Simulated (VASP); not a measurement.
Write the native input for VASP 6.6.1 that does the following.

```
Task                   : single point
Functional             : PBE
Dispersion             : D3(BJ)
Potentials or basis    : VASP PAW PBE potentials, release 64 (Se, Zr_sv)
Cutoff                 : 400 eV
k mesh                 : 6 × 6 × 1
Occupations            : gaussian, width 0.04 eV
Spin                   : no spin polarisation
Dipole correction      : yes
Further INCAR settings : ALGO = Normal; EDIFF = 1e-06; NBANDS = 46; NELMDL = -8
```

The structure of ZrSe2 lies in POSCAR:

```
ZrSe2
1.0
    0.0000000297      6.7375842225      0.0000000000
   -5.8349191117     -3.3687920855      0.0000000000
    0.0000000000      0.0000000000     24.2200000000
Se Zr
6 3
Direct
    0.6666670000      0.6666670000      0.3152817268
    0.3325286361      0.9979547171      0.3152790443
    1.0013082560      0.3326929024      0.3152836551
    0.3347516282      0.3320462741      0.4414858162
    0.9984482457      0.6644985078      0.4414603913
    0.6671474147      1.0007492029      0.4414264767
    0.3334539332      0.6657550612      0.3790355357
    0.0001215254     -0.0008919730      0.3788659276
    0.6667647183      0.3324127267      0.3777105975
```

One way to write it, as run:

INCAR

```
SYSTEM = ZrSe2
ALGO = Normal
DIPOL = 0.5 0.5 0.378
EDIFF = 1E-6
ENCUT = 400
GGA = PE
GGA_COMPAT = .False.
IDIPOL = 3
ISIF = 2
ISMEAR = 0
IVDW = 12
LASPH = .True.
LCHARG = .False.
LDIPOL = .True.
LREAL = .False.
LWAVE = .False.
NBANDS = 46
NELM = 120
NELMDL = -8
PREC = Accurate
SIGMA = 0.04
```

KPOINTS

```
k-points
0
Gamma
  6 6 1
  0 0 0
```

Potentials or basis: VASP PAW PBE potentials, release 64 (Se, Zr_sv).

Run with:

```bash
$ cat potpaw_PBE.64/Se/POTCAR potpaw_PBE.64/Zr_sv/POTCAR > POTCAR
$ mpirun -np 1 vasp_std > vasp.out
```

It gave:

The largest force is 0.085 eV/Å. The band gap on the k mesh is 0.80 eV. The dispersion energy per atom is -0.257 eV.

Caveat: semilocal functionals underestimate gaps, and a narrow one can read as zero.

It took 30 min on 1 thread of Intel Xeon 8259CL, with other jobs on the host, peak memory 1 GiB.
